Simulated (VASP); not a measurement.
# In3O (P3m1) in VASP: further runs, part 2 of 2

VASP 6.6.1. Earlier steps stand in the parts before.

**3. Single point, PBE**

INCAR

```
PREC = Accurate
ENCUT = 520
EDIFF = 1E-7
ISMEAR = 0
SIGMA = 0.1
LREAL = F
LASPH = T
NELM = 60
ALGO = Normal
ISIF = 2
LWAVE = F
LCHARG = F
GGA = PE
NBANDS = 30
```

KPOINTS

```
regular mesh
0
Gamma
  12 12 4
```

POSCAR

```
In3O
1.0
    3.3692528888      0.0000000000      0.0000000000
   -1.6846264444      2.9178585935      0.0000000000
    0.0000000000      0.0000000000      9.2437488027
In O
3 1
Direct
    0.3333333333      0.6666666667      0.8999173200
    0.3333333333      0.6666666667      0.2191491989
    0.6666666667      0.3333333333      0.5929966860
    0.0000000000      0.0000000000      0.3293125950
```

Potentials or basis: VASP PAW PBE potentials, release 64 (In_d, O).

Launch:

```
$ cat potpaw_PBE.64/In_d/POTCAR potpaw_PBE.64/O/POTCAR > POTCAR
$ mpirun -np 1 vasp_std > vasp.out
```

OUTCAR:

```text
PREC = Accurate
   ENCUT = 520
   EDIFF = 1E-7
   ISMEAR = 0
   LREAL = F
   LASPH = T
   NELM = 60
   ISIF = 2
   GGA = PE

 ion  position               nearest neighbor table
   1  0.333  0.667  0.900-   2 2.95   3 3.44   3 3.44   3 3.44
   2  0.333  0.667  0.219-   4 2.20   4 2.20   4 2.20   1 2.95   3 3.97   3 3.97   3 3.97
   3  0.667  0.333  0.593-   1 3.44   1 3.44   1 3.44   2 3.97   2 3.97   2 3.97
   4  0.000  0.000  0.329-   2 2.20   2 2.20   2 2.20

  LATTYP: Found a hexagonal cell.
 ALAT       =     3.3692528888
 C/A-ratio  =     2.7435603998

  Lattice vectors:

 A1 = (   3.3692528888,   0.0000000000,   0.0000000000)
 A2 = (  -1.6846264444,   2.9178585935,   0.0000000000)
 A3 = (   0.0000000000,   0.0000000000,   9.2437488027)

Analysis of symmetry for initial positions (statically):
=====================================================================
 Subroutine PRICEL returns:
 Original cell was already a primitive cell.

 Routine SETGRP: Setting up the symmetry group for a
 hexagonal supercell.

 Subroutine GETGRP returns: Found  6 space group operations
 (whereof  6 operations were pure point group operations)
 out of a pool of 24 trial point group operations.

The static configuration has the point symmetry C_3v.

Analysis of symmetry for dynamics (positions and initial velocities):
=====================================================================
 Subroutine PRICEL returns:
 Original cell was already a primitive cell.

 Routine SETGRP: Setting up the symmetry group for a
 hexagonal supercell.

 Subroutine GETGRP returns: Found  6 space group operations
 (whereof  6 operations were pure point group operations)
 out of a pool of 24 trial point group operations.

The dynamic configuration has the point symmetry C_3v.

 Subroutine INISYM returns: Found  6 space group operations
 (whereof  6 operations are pure point group operations),
 and found     1 'primitive' translations

----------------------------------------------------------------------------------------

                                     Primitive cell

  volume of cell :      90.8753

  direct lattice vectors                    reciprocal lattice vectors
     3.369252889  0.000000000  0.000000000     0.296801704  0.171358544  0.000000000
    -1.684626444  2.917858594  0.000000000     0.000000000  0.342717088  0.000000000
     0.000000000  0.000000000  9.243748803     0.000000000  0.000000000  0.108181218

  length of vectors
     3.369252889  3.369252889  9.243748803     0.342717088  0.342717088  0.108181218

  position of ions in fractional coordinates (direct lattice)
     0.333333333  0.666666667  0.899917320
     0.333333333  0.666666667  0.219149199
     0.666666667  0.333333333  0.592996686
     0.000000000  0.000000000  0.329312595

  ion indices of the primitive-cell ions
   primitive index   ion index
                 1           1
                 2           2
                 3           3
                 4           4

----------------------------------------------------------------------------------------

 KPOINTS: regular mesh

Automatic generation of k-mesh.
 Grid dimensions read from file:
 generate k-points for:   12   12    4

 Generating k-lattice:

  Cartesian coordinates                     Fractional coordinates (reciprocal lattice)
     0.024733475  0.014279879  0.000000000     0.083333333  0.000000000  0.000000000
     0.000000000  0.028559757  0.000000000     0.000000000  0.083333333  0.000000000
     0.000000000  0.000000000  0.027045304     0.000000000  0.000000000  0.250000000

  Length of vectors
     0.028559757  0.028559757  0.027045304

  Shift w.r.t. Gamma in fractional coordinates (k-lattice)
     0.000000000  0.000000000  0.000000000

 Subroutine IBZKPT returns following result:
 ===========================================

 Found     69 irreducible k-points:

 Following reciprocal coordinates:
            Coordinates               Weight
  0.000000  0.000000  0.000000      1.000000
  0.083333  0.000000  0.000000      6.000000
  0.166667  0.000000  0.000000      6.000000
  0.250000 -0.000000  0.000000      6.000000
  0.333333  0.000000  0.000000      6.000000
  0.416667 -0.000000  0.000000      6.000000
[... 16 lines left out ...]
  0.166667  0.000000  0.250000      6.000000
  0.000000  0.166667  0.250000      6.000000
 [... further k-points ...]
   k-points           NKPTS =     69   k-points in BZ     NKDIM =     69   number of bands    NBANDS=     30
   number of dos      NEDOS =    301   number of ions     NIONS =      4
   total plane-waves  NPLWV =  54880
   dimension x,y,z NGX =    28 NGY =   28 NGZ =   70
   dimension x,y,z NGXF=    56 NGYF=   56 NGZF=  140
   ions per type =               3   1
   NGX,Y,Z   is equivalent  to a cutoff of  13.82, 13.82, 12.59 a.u.
   NGXF,Y,Z  is equivalent  to a cutoff of  27.63, 27.63, 25.18 a.u.
 SYSTEM =  unknown system
   PREC   = accura    normal or accurate (medium, high low for compatibility)
   ISTART =      0    job   : 0-new  1-cont  2-samecut
   ICHARG =      2    charge: 1-file 2-atom 10-const
   ISPIN  =      1    spin polarized calculation?
   LNONCOLLINEAR =      F non collinear calculations
   LSORBIT =      F    spin-orbit coupling
   LASPH  =      T    aspherical Exc in radial PAW
   ENCUT  =  520.0 eV  38.22 Ry    6.18 a.u.   6.26  6.26 17.19*2*pi/ulx,y,z
   NELM   =     60;   NELMIN=  2; NELMDL= -5     # of ELM steps
   EDIFF  = 0.1E-06   stopping-criterion for ELM
   LREAL  =      F    real-space projection
   EDIFFG = 0.1E-05   stopping-criterion for IOM
   NSW    =      0    number of steps for IOM
   IBRION =     -1    ionic relax: 0-MD 1-quasi-New 2-CG
   NFREE  =      0    steps in history (QN), initial steepest desc. (CG)
   ISIF   =      2    stress and relaxation
   ISYM   =      2    0-nonsym 1-usesym 2-fastsym
   POTIM  = 0.5000    time-step for ionic-motion
   TEBEG  =    0.0;   TEEND  =   0.0 temperature during run
   PSTRESS=    0.0 pullay stress
   NELECT =      45.0000    total number of electrons
   NUPDOWN=      -1.0000    fix difference up-down
   EMIN   =  10.00;   EMAX   =-10.00  energy-range for DOS
   EFERMI =   0.00;   METHOD = LEGACY
   ISMEAR =     0;   SIGMA  =   0.10  broadening in eV -4-tet -1-fermi 0-gaus
   EFERMI_NEDOS =   21; number of points for ismear=-14 and -15
   IALGO  =     38    algorithm
   IMIX   =      4    mixing-type and parameters
     AMIX     =   0.40;   BMIX     =  1.00
     AMIX_MAG =   1.60;   BMIX_MAG =  1.00
  volume/ion in A,a.u.               =      22.72       153.31
  Fermi-wavevector in a.u.,A,eV,Ry     =   1.295181  2.447536 22.823676  1.677493
  Thomas-Fermi vector in A             =   2.426717
   LORBIT       =      0    0 simple, 1 ext, 2 COOP (PROOUT), +10 PAW based schemes
   GGA     = PE    functional components
   LHFCALC =     F    Hartree Fock is set to
   AEXX    =    0.0000 exact exchange contribution
   IVDW    =     0    specifies the selected vdW correction
   LEPSILON=     F    determine dielectric tensor
   LRPA    =     F    only Hartree local field effects (RPA)
 non-spin polarized calculation
 Gauss-broadening in eV      SIGMA  =   0.10
  energy-cutoff  :      520.00
  volume of cell :       90.88
 maximum number of plane-waves:      2464
 NGX is ok and might be reduce to    28

 number of electron      45.0000007 magnetization

 Free energy of the ion-electron system (eV)
  ---------------------------------------------------
  ext. energy  EPLUGINS =         0.00000000
  ---------------------------------------------------
  free energy    TOTEN  =       -14.65742434 eV

  energy without entropy =      -14.65358428  energy(sigma->0) =      -14.65550431

 E-fermi :   6.4032     XC(G=0):  -9.9965

 val. band max:        6.3943654485   @ k =  -0.1667   0.5000   0.2500
 cond. band min:       6.4035559945   @ k =   0.1667   0.0000   0.5000
 fundamental gap:      0.0091905460
 Fermi energy:         6.4032401150

 k-point     1 :       0.0000    0.0000    0.0000
  band No.  band energies     occupation
      1     -12.2692      2.00000
      2      -8.2098      2.00000
      3      -8.1159      2.00000
      4      -8.0785      2.00000
      5      -8.0785      2.00000
      6      -8.0432      2.00000
[... 781 lines left out ...]
     29      14.4490      0.00000
     30      14.8204      0.00000

 [... further k-points ...]

------------------------ aborting loop because EDIFF is reached ----------------------------------------

  FORCE on cell =-STRESS in cart. coord.  units (eV):
  Direction    XX          YY          ZZ          XY          YZ          ZX
  --------------------------------------------------------------------------------------
  -------------------------------------------------------------------------------------
  Total        0.0452319      0.0452319      0.0106141     -0.0000000      0.0000000      0.0000000
  in kB        0.7974603      0.7974603      0.1871327     -0.0000000      0.0000000      0.0000000
  external PRESSURE =       0.5940178 kB  Pullay stress =       0.0000000 kB

 VOLUME and BASIS-vectors are now :
 -----------------------------------------------------------------------------
  energy-cutoff  :      520.00
  volume of cell :       90.88
      direct lattice vectors                 reciprocal lattice vectors
     3.369252889  0.000000000  0.000000000     0.296801704  0.171358544  0.000000000
    -1.684626444  2.917858594  0.000000000     0.000000000  0.342717088  0.000000000
     0.000000000  0.000000000  9.243748803     0.000000000  0.000000000  0.108181218

 POSITION                                       TOTAL-FORCE (eV/Angst)
 -----------------------------------------------------------------------------------
     -0.00000      1.94524      8.31861         0.000000     -0.000000     -0.001581
     -0.00000      1.94524      2.02576        -0.000000     -0.000000     -0.040192
      1.68463      0.97262      5.48151        -0.000000     -0.000000     -0.001779
      0.00000      0.00000      3.04408         0.000000      0.000000      0.043552
 -----------------------------------------------------------------------------------
    total drift:                                0.000001     -0.000000      0.000763

  FREE ENERGIE OF THE ION-ELECTRON SYSTEM (eV)
  ---------------------------------------------------
  free  energy   TOTEN  =       -14.6574243411 eV

  energy  without entropy=      -14.6535842836  energy(sigma->0) =      -14.65550431
```

Run time: 7.1 min. Hardware: 1 thread of Intel Xeon 8259CL, shared host; peak memory 0.28 GiB.

What came out:

| Item | Value |
| --- | --- |
| Free energy | -14.6574 eV |
| Pressure | 0.1 GPa |
| Largest force | 0.044 eV/Å |
| Band gap on the k mesh | zero (an odd number of electrons rules out a gap without spin polarisation) |

Forces in eV/Å, atoms in the order of the input:
```
In   0.000  0.000 -0.002
In   0.000  0.000 -0.040
In   0.000  0.000 -0.002
O    0.000  0.000  0.044
```

Levels at points of the mesh, in eV from the Fermi level:
```
           k point  band 18  band 19  band 20  band 21  band 22  band 23  band 24  band 25  band 26  band 27
(0.00, 0.00, 0.00)    -7.28    -4.60    -2.94    -2.72    -2.72     1.25     2.15     7.77     8.49     8.49
(0.50, 0.00, 0.00)    -4.10    -3.74    -3.42    -3.32    -2.11    -0.65     0.68     1.80     3.56     5.02
(0.00, 0.00, 0.50)    -6.64    -5.62    -2.72    -2.72    -1.31    -0.90     4.43     5.72     8.76     8.76
(0.50, 0.00, 0.50)    -4.26    -3.98    -3.42    -2.72    -1.69    -1.32     0.20     2.43     4.02     4.24
```

Caveat: spin-orbit coupling is left out, which moves the levels of the heavy elements.

**4. Single point, PBE**

INCAR

```
SYSTEM = In3O
ALGO = Normal ; EDIFF = 1E-6
ENCUT = 600 ; GGA = PE
GGA_COMPAT = .False. ; ISIF = 2
ISMEAR = 0 ; LASPH = .True.
LCHARG = .True. ; LELF = .True.
LREAL = .False. ; LVHAR = .True.
LWAVE = .False. ; NBANDS = 30
NELM = 120 ; PREC = Accurate
SIGMA = 0.1
```

KPOINTS

```
k-points
0
Gamma
  6 6 2
  0 0 0
```

POSCAR

```
In3O
1.0
    3.3489346152      0.0000000000      0.0000000000
   -1.6744673076      2.9002624524      0.0000000000
    0.0000000000      0.0000000000      9.0473954705
In O
3 1
Direct
    0.3333333333      0.6666666667      0.8895287756
    0.3333333333      0.6666666667      0.2224009135
    0.6666666667      0.3333333333      0.5774326056
    0.0000000000      0.0000000000      0.3520135053
```

Launch:

```
$ cat potpaw_PBE.64/In_d/POTCAR potpaw_PBE.64/O/POTCAR > POTCAR
$ mpirun -np 1 vasp_std > vasp.out
```

Wall time 94 s (1 thread of Intel Xeon 8481C, shared host); peak memory 0.24 GiB.

Results (log left out):

| Quantity | Value |
| --- | --- |
| Free energy | -14.6275 eV |
| Pressure | 0.7 GPa |
| Largest force | 0.055 eV/Å |
| Band gap on the k mesh | zero (an odd number of electrons rules out a gap without spin polarisation) |

Forces in eV/Å, atoms in the order of the input:
```
In   0.000  0.000  0.023
In   0.000  0.000 -0.006
In   0.000  0.000  0.038
O    0.000  0.000 -0.055
```

Stress tensor (GPa, compression positive):
```
0.24 0.00 0.00
0.00 0.24 0.00
0.00 0.00 1.54
```

Levels at points of the mesh, in eV from the Fermi level:
| k point | band 20 | band 21 | band 22 | band 23 | band 24 | band 25 |
| --- | --- | --- | --- | --- | --- | --- |
| (0.00, 0.00, 0.00) | -3.06 | -2.70 | -2.70 | 1.72 | 2.09 | 8.43 |
| (0.50, 0.00, 0.00) | -3.32 | -3.16 | -2.06 | -0.29 | 0.67 | 1.68 |
| (0.00, 0.00, 0.50) | -2.70 | -2.70 | -1.27 | -0.83 | 4.99 | 5.88 |
| (0.50, 0.00, 0.50) | -3.32 | -2.53 | -1.49 | -1.12 | 0.06 | 2.38 |

Caveat: the k points lie up to 0.36 Å⁻¹ apart, too coarse for converged energies and pressures of a metal; spin-orbit coupling is left out, which moves the levels of the heavy elements.

**5. Summary**

```csv
cell,k mesh,cutoff (eV),smearing,gap on the mesh (eV),pressure (GPa),largest force (eV/Å)
"a = 3.369, b = 3.369, c = 18.487 Å, angles 90.0, 90.0, 120.0°, 8 atoms, atomic positions A",6 × 6 × 2,520,gaussian 0.2 eV,none,0.0,0.09
"a = 3.369, b = 3.369, c = 9.244 Å, angles 90.0, 90.0, 120.0°, 4 atoms, atomic positions B",12 × 12 × 4,520,gaussian 0.1 eV,none,0.1,0.04
"a = 3.349, b = 3.349, c = 9.047 Å, angles 90.0, 90.0, 120.0°, 4 atoms, atomic positions C",6 × 6 × 2,600,gaussian 0.1 eV,none,0.7,0.05
```

Alike in all rows: task single point; level PBE; potentials or basis VASP PAW PBE potentials, release 64 (In_d, O); no spin polarisation.

Caveats: some runs use coarse meshes; spin-orbit coupling is left out, which moves the levels of the heavy elements.

Total energies depend on the potentials used, so only differences within one code and one set of settings carry meaning.

The gap in the log of VASP goes by the Fermi energy; the results here count the filled bands.